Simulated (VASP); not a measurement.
Write the native input for VASP 6.6.1 that does the following.

```
Task                    : density of states
Functional              : PBE
Dispersion              : D3(BJ)
Potentials or basis     : VASP PAW PBE potentials, release 64 (Zr_sv, N, F)
Cutoff                  : 520 eV
k mesh                  : 15 × 15 × 1
Occupations             : gaussian, width 0.1 eV
Spin                    : no spin polarisation
Dipole correction       : yes
k mesh for the DOS      : 23 × 23 × 1
Occupations for the DOS : tetrahedron
Further INCAR settings  : ALGO = Normal; EDIFF = 1e-06
```

The system is Zr2NF2, a slab with vacuum.

```
Zr N F
1.0
     3.12412    0.00000    0.00000
    -1.56206    2.70556    0.00000
     0.00000    0.00000   34.00000
Zr N F
2 1 2
Cartesian
  0.0000 1.8037 18.3495
  1.5621 0.9019 15.6505
  0.0000 0.0000 17.0000
  0.0000 0.0000 19.7500
  0.0000 0.0000 14.2500
```

These files were run (other wordings do the same):

POSCAR

```
Zr2NF2
1.0
    3.1241155263      0.0000000000      0.0000000000
   -1.5620577631      2.7055634101      0.0000000000
    0.0000000000      0.0000000000     34.0000000000
Zr N F
2 1 2
Direct
    0.3333333333      0.6666666667      0.5396902004
    0.6666666667      0.3333333333      0.4603097996
    0.0000000000      0.0000000000      0.5000000000
    0.0000000000      0.0000000000      0.5808833765
    0.0000000000      0.0000000000      0.4191166235
```

INCAR.step1

```
PREC     = Accurate       # precision mode
ENCUT    = 520            # plane-wave cutoff, eV
EDIFF    = 1E-6           # SCF threshold, eV
ISMEAR   = 0              # smearing method
SIGMA    = 0.1            # smearing width, eV
LREAL    = False          # projectors in reciprocal space
LASPH    = True           # aspherical terms in the spheres
NELM     = 100            # most SCF steps
ALGO     = Normal         # electronic algorithm
ISIF     = 2              # what is computed and relaxed
LWAVE    = False          # write WAVECAR
LCHARG   = True           # write CHGCAR
LMAXMIX  = 4              # l up to which the mixer works
LDIPOL   = True         
IDIPOL   = 3            
DIPOL    = 0.5 0.5 0.500
GGA      = PE             # functional
IVDW     = 12             # dispersion correction
NBANDS   = 30             # bands
```

KPOINTS.step1

```
regular mesh
0
Gamma
  15 15 1
```

INCAR.step2

```
PREC     = Accurate       # precision mode
ENCUT    = 520            # plane-wave cutoff, eV
EDIFF    = 1E-6           # SCF threshold, eV
ISMEAR   = -5             # smearing method
SIGMA    = 0.1            # smearing width, eV
LREAL    = False          # projectors in reciprocal space
LASPH    = True           # aspherical terms in the spheres
NELM     = 100            # most SCF steps
ALGO     = Normal         # electronic algorithm
ISIF     = 2              # what is computed and relaxed
LWAVE    = False          # write WAVECAR
LCHARG   = False          # write CHGCAR
LMAXMIX  = 4              # l up to which the mixer works
LDIPOL   = True         
IDIPOL   = 3            
DIPOL    = 0.5 0.5 0.500
GGA      = PE             # functional
IVDW     = 12             # dispersion correction
LORBIT   = 11             # projections on sites
NEDOS    = 1001           # points of the DOS
ICHARG   = 11             # starting density
```

KPOINTS.step2

```
regular mesh
0
Gamma
  23 23 1
```

Potentials or basis: VASP PAW PBE potentials, release 64 (Zr_sv, N, F).

The run is started by

```sh
$ cat potpaw_PBE.64/Zr_sv/POTCAR potpaw_PBE.64/N/POTCAR potpaw_PBE.64/F/POTCAR > POTCAR
$ cp INCAR.step1 INCAR
$ cp KPOINTS.step1 KPOINTS
$ mpirun -np 1 vasp_std > vasp.out
$ cp INCAR.step2 INCAR
$ cp KPOINTS.step2 KPOINTS
$ mpirun -np 1 vasp_std > vasp.out
```

It gave:

```
Valence electrons inside the program's atomic spheres : Zr 9.87; N 3.73; F 6.09
Dispersion energy per atom                            : -0.216 eV
```

Caveat: an odd number of electrons without spin polarisation forces a metal; a magnetic or distorted state may lie lower.

Wall time 5.8 min on 1 thread of AMD EPYC 9R45 96-Core Processor (Zen 5), with other jobs on the host, peak memory 0.59 GiB.
